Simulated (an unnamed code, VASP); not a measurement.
## One calculation of InAs, two programs

File INCAR:

```
PREC     = Accurate       # precision mode
ENCUT    = 400            # plane-wave cutoff, eV
EDIFF    = 1E-6           # SCF threshold, eV
ISMEAR   = 0              # smearing method
SIGMA    = 0.01           # smearing width, eV
LREAL    = False          # projectors in reciprocal space
LASPH    = True           # aspherical terms in the spheres
NELM     = 120            # most SCF steps
ALGO     = Normal         # electronic algorithm
ISIF     = 2              # what is computed and relaxed
LWAVE    = False          # write WAVECAR
LCHARG   = False          # write CHGCAR
LDIPOL   = True         
IDIPOL   = 3            
DIPOL    = 0.5 0.5 0.500
GGA      = PE             # functional
IVDW     = 12             # dispersion correction
NBANDS   = 16             # bands
GGA_COMPAT= False        
NELMDL   = -8
```

File KPOINTS:

```
Automatic mesh
0
Gamma
  9 9 1
```

Contents of POSCAR:

```
InAs
1.0
    4.3420000000      0.0000000000      0.0000000000
   -2.1710000000      3.7602823032      0.0000000000
    0.0000000000      0.0000000000     28.0000000000
In As
1 1
Direct
    0.3333333333      0.6666666667      0.5102500000
    0.6666666667      0.3333333333      0.4897500000
```

Input for the unnamed code:

```yaml
crystal:
  lattice:
    - [4.342, 0.0, 0.0]
    - [-2.171, 3.7602823032, 0.0]
    - [0.0, 0.0, 28.0]
  atoms:
    - { symbol: In, position: [0.3333333333, 0.6666666667, 0.51025] }
    - { symbol: As, position: [0.6666666667, 0.3333333333, 0.48975] }
  periodic: [true, true, false]
basis:
  ecutwfc: 420
kpoints:
  mp_grid: { grid: [9, 9, 1] }
hamiltonian:
  xc: pbe
  pseudopotentials: { kind: paw, paw: { folder: soft_1 } }
  dispersion: d3bj
scf:
  occupations: { method: gaussian, width: 0.01 }
output:
  forces: true
  stress: true
  eigenvalues: true
```

Alike in both runs: task single point; functional PBE; dispersion D3(BJ); k mesh 9 × 9 × 1; occupations gaussian, width 0.01 eV; no spin polarisation.

|  | VASP | unnamed code |
| --- | --- | --- |
| version | VASP 6.6.1 | unnamed code |
| potentials or method | VASP PAW PBE potentials, release 64 (In_d, As), cutoff 400 eV | scalar-relativistic, plane waves, PAW |
| valence electrons in the cell | 18 | 28 |

The unnamed code gave:

| Property | Result |
| --- | --- |
| gap on the k mesh at the Fermi level (eV) | 0.65 |
| least direct gap on the mesh (eV) | 0.77 |
| rms of the force components (eV/Å) | 0.113 |

Which values does VASP return?

gap on the k mesh at the Fermi level (eV): 0.64; least direct gap on the mesh (eV): 0.76; rms of the force components (eV/Å): 0.114.

Atom by atom the forces differ by 0.001 eV/Å (rms over components). VASP's potentials hold 18 valence electrons a cell and the unnamed code's 28, so a difference there can come from the potentials and not from the codes.

How long it took:

- unnamed code: 9.2 s of wall time on 1 thread of an Intel Xeon Platinum 8488C (Sapphire Rapids), started by `dft run input.yaml --threads 1 --pin off --max-ram 3072MiB --backend cpu --events-out ev --progress --plain --runs-dir out`.

Each run was timed once on a shared host, so it is rough. A time includes anything else that the run computed. The unnamed code was a development build.
